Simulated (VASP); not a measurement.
A run of VASP 6.6.1:

The input INCAR:

```
ALGO = Normal
EDIFF = 1E-7
ENCUT = 520
GGA = PE
ISIF = 2
ISMEAR = 0
LASPH = T
LCHARG = T
LELF = T
LREAL = F
LVHAR = T
LWAVE = F
NBANDS = 16
NELM = 100
PREC = Accurate
SIGMA = 0.15
```

Contents of KPOINTS:

```
k-points
0
Gamma
  16 16 16
```

File POSCAR:

```
GaSb
1.0
    0.0000000000      3.1069206316      3.1069206316
    3.1069206316      0.0000000000      3.1069206316
    3.1069206316      3.1069206316      0.0000000000
Ga Sb
1 1
Direct
    0.0000000000      0.0000000000      0.0000000000
    0.7419534475      0.7580465525      0.7580465525
```

Potentials or basis: VASP PAW PBE potentials, release 64 (Ga_d, Sb).

Command:

```bash
$ cat potpaw_PBE.64/Ga_d/POTCAR potpaw_PBE.64/Sb/POTCAR > POTCAR
$ mpirun -np 1 vasp_std > vasp.out
```

Hardware: 1 thread of Intel(R) Xeon(R) Platinum 8259CL CPU @ 2.50GHz (Skylake/Cascade Lake), on a shared host.

Task: How long does it take, and how much memory?

Result: Wall time 7.9 min on 1 thread of Intel(R) Xeon(R) Platinum 8259CL CPU @ 2.50GHz (Skylake/Cascade Lake) (shared host), peak memory 0.7 GiB. Counts: scf iterations 14, k points 621.
